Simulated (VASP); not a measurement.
Set up this calculation in VASP 6.6.1, as the native input.

```yaml
Task: single point
Functional: r2SCAN
Potentials_or_basis: VASP PAW PBE potentials, release 64 (Ti_sv, C)
Cutoff: 520 eV
k_mesh: 18 × 18 × 18
Occupations: gaussian, width 0.15 eV
Spin: no spin polarisation
Dipole_correction: no
Further_INCAR_settings: ALGO = Normal; EDIFF = 1e-06; NBANDS = 15
```

The system is TiC.

```
CELL_PARAMETERS angstrom
0.00000 2.16400 2.16400
2.16400 0.00000 2.16400
2.16400 2.16400 0.00000
ATOMIC_POSITIONS crystal
Ti 0.94801 0.94801 0.05199
C 0.50000 0.50000 0.50000
```

This cell differs from its parent crystal: all Ti atoms moved +0.225 Å, as atom 1 towards its neighbour atom 2 (C) at 2.164 Å.

One way to write it, as run:

POSCAR

```
TiC
1.0
    0.0000000000      2.1640000000      2.1640000000
    2.1640000000      0.0000000000      2.1640000000
    2.1640000000      2.1640000000      0.0000000000
Ti C
1 1
Direct
   -0.0519870610     -0.0519870610      0.0519870610
    0.5000000000      0.5000000000      0.5000000000
```

INCAR.step1

```
SYSTEM = TiC
ALGO     = Normal         ! electronic algorithm
EDIFF    = 1E-4           ! SCF threshold, eV
ENCUT    = 520            ! plane-wave cutoff, eV
GGA      = PE             ! functional
ISMEAR   = 0              ! smearing method
LASPH    = .True.         ! aspherical terms in the spheres
LCHARG   = .False.        ! write CHGCAR
LREAL    = .False.        ! projectors in reciprocal space
LWAVE    = .True.         ! write WAVECAR
NBANDS   = 15             ! bands
NELM     = 100            ! most SCF steps
PREC     = Accurate       ! precision mode
SIGMA    = 0.15           ! smearing width, eV
```

INCAR.step2

```
SYSTEM = TiC
ALGO     = Normal         ! electronic algorithm
EDIFF    = 1E-6           ! SCF threshold, eV
ENCUT    = 520            ! plane-wave cutoff, eV
ISIF     = 2              ! what is computed and relaxed
ISMEAR   = 0              ! smearing method
ISTART   = 1            
LASPH    = .True.         ! aspherical terms in the spheres
LCHARG   = .False.        ! write CHGCAR
LMIXTAU  = .True.       
LREAL    = .False.        ! projectors in reciprocal space
LWAVE    = .False.        ! write WAVECAR
METAGGA  = R2SCAN         ! meta-GGA
NBANDS   = 15             ! bands
NELM     = 100            ! most SCF steps
PREC     = Accurate       ! precision mode
SIGMA    = 0.15           ! smearing width, eV
```

KPOINTS

```
k-points
0
Gamma
  18 18 18
  0 0 0
```

Potentials or basis: VASP PAW PBE potentials, release 64 (Ti_sv, C).

Launch:

```sh
$ cat potpaw_PBE.64/Ti_sv/POTCAR potpaw_PBE.64/C/POTCAR > POTCAR
$ cp INCAR.step1 INCAR
$ mpirun -np 1 vasp_std > vasp.out
$ cp INCAR.step2 INCAR
$ mpirun -np 1 vasp_std > vasp.out
```

Results of the run:

```json
{
  "Pressure": "7.2 GPa",
  "Largest force": "2.317 eV/Å",
  "Band gap on the k mesh": "zero (bands 8 and 9 overlap by 1.06 eV)"
}
```

Caveat: the cell differs from its parent crystal (all Ti atoms moved +0.225 Å, as atom 1 towards its neighbour atom 2 (C) at 2.164 Å); the stress differs along the axes, from 2 to 19 GPa; the PAW data sets were made with another functional, which shifts forces and pressure a little.

Run time: 15 min on 1 thread of Oxide Virtual Turin-like Processor (shared host), peak memory 0.23 GiB.
